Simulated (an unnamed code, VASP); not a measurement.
## One calculation of FeO, two programs

File INCAR:

```
SYSTEM = FeO
ALGO = Normal
EDIFF = 1E-6
ENCUT = 1340
GGA = PE
GGA_COMPAT = .False.
ISIF = 2
ISMEAR = -1
ISPIN = 2
LASPH = .True.
LCHARG = .False.
LMAXMIX = 4
LORBIT = 11
LREAL = .False.
LWAVE = .False.
MAGMOM = -2.68 0
NBANDS = 22
NELM = 200
PREC = Accurate
SIGMA = 0.05
```

KPOINTS

```
k-points
0
Gamma
  11 11 11
  0 0 0
```

File POSCAR:

```
FeO
1.0
    0.0000000000      2.1554000000      2.1554000000
    2.1554000000      0.0000000000      2.1554000000
    2.1554000000      2.1554000000      0.0000000000
Fe O
1 1
Direct
    0.0000000000      0.0000000000      0.0000000000
    0.5000000000      0.5000000000      0.5000000000
```

The input input.yaml:

```yaml
crystal:
  lattice:
    - [0.0, 2.1554, 2.1554]
    - [2.1554, 0.0, 2.1554]
    - [2.1554, 2.1554, 0.0]
  atoms:
    - { symbol: Fe, position: [0.0, 0.0, 0.0], spin: -2.68 }
    - { symbol: O, position: [0.5, 0.5, 0.5] }
hamiltonian:
  xc: pbe
  pseudopotentials: { kind: paw }
magnetization:
  spin_polarized: true
kpoints:
  mp_grid: { grid: [11, 11, 11] }
scf:
  occupations: { method: fermi_dirac, width: 0.05 }
output:
  forces: true
  stress: true
  eigenvalues: true
```

Alike in both runs: task single point; functional PBE; k mesh 11 × 11 × 11; occupations fermi-dirac, width 0.05 eV; collinear spin.

|  | VASP | unnamed code |
| --- | --- | --- |
| version | VASP 6.6.1 | unnamed code |
| potentials or method | VASP PAW PBE potentials, release 64 (Fe_sv, O_h) | unnamed-code PAW |
| plane-wave cutoff (eV) | 1340 | 420 |
| valence electrons in the cell | 22 | 22 |

The unnamed code gave:

| Item | Value |
| --- | --- |
| gap on the k mesh at the Fermi level (eV) | none |
| pressure (GPa) | -0.2 |
| net moment per atom (μB) | 2.00 |
| size of the moment on the site where the two differ most (μB) | 0.32 |

Q: Which values does VASP return?

A: gap on the k mesh at the Fermi level (eV): none; pressure (GPa): -0.9; net moment per atom (μB): 2.00; size of the moment on the site where the two differ most (μB): 0.23.

Site moments also hang on the region over which each program counts them. A gap of «none» marks a metal or a gap that the smearing closes.

Cost of the runs:

|  | VASP | unnamed code |
| --- | --- | --- |
| wall time | not given | 1.8 s |
| run on | 1 core | 2 threads |
| processor | AMD EPYC 7R13 (Zen 3) | Arm Neoverse V2 |
| launch command | `mpirun -np 1 vasp_std > vasp.out` | `dft run input.yaml --threads 2 --pin off --max-ram 5632MiB --backend cpu --events-out ev --progress --plain --runs-dir out` |

Each time is that of a single run on a host shared with other jobs, which can slow it. A run may also have computed things that aren't shown. The unnamed code was a development build. These times show the scale of the cost.
